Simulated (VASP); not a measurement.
Here is a VASP 6.6.1 calculation.

The input INCAR:

```
SYSTEM = Sc2Ga4S
ALGO = Fast
EDIFF = 1E-6
ENCUT = 520
GGA = PE
ISIF = 2
ISMEAR = 0
LASPH = .True.
LCHARG = .True.
LELF = .True.
LREAL = .False.
LVHAR = .True.
LWAVE = .False.
NBANDS = 49
NELM = 100
PREC = Accurate
SIGMA = 0.2
```

File KPOINTS:

```
k-points
0
Gamma
  6 6 4
  0 0 0
```

File POSCAR:

```
Sc2Ga4S
1.0
    4.1176275874      0.0000000000      0.0000000000
   -2.0588137937      3.5659700940      0.0000000000
    0.0000000000      0.0000000000      9.4462711857
Sc Ga S
2 4 1
Direct
    0.3333333333      0.6666666667      0.1395559715
    0.6666666667      0.3333333333      0.8604440285
    0.0000000000      0.0000000000      0.6340467225
    0.3333333333      0.6666666667      0.6973123491
    0.0000000000      1.0000000000      0.3659532775
    0.6666666667      0.3333333333      0.3026876509
    1.0000000000      1.0000000000      0.0000000000
```

Potentials or basis: VASP PAW PBE potentials, release 64 (Sc_sv, Ga_d, S).

Command:

```bash
$ cat potpaw_PBE.64/Sc_sv/POTCAR potpaw_PBE.64/Ga_d/POTCAR potpaw_PBE.64/S/POTCAR > POTCAR
$ mpirun -np 1 vasp_std > vasp.out
```

(1) What does it give for the pressure?

(2) Predict the band gap on the k mesh.

(3) Predict the largest force.

Results:

(1) 0.2 GPa.

(2) zero (bands 40 and 41 overlap by 1.08 eV).

(3) 0.017 eV/Å.

The PBE single point behind this (7 atoms in its input) took 7.7 min (wall time) on one MPI rank of virtual AMD Turin. The host was shared with other jobs, which can slow a run.
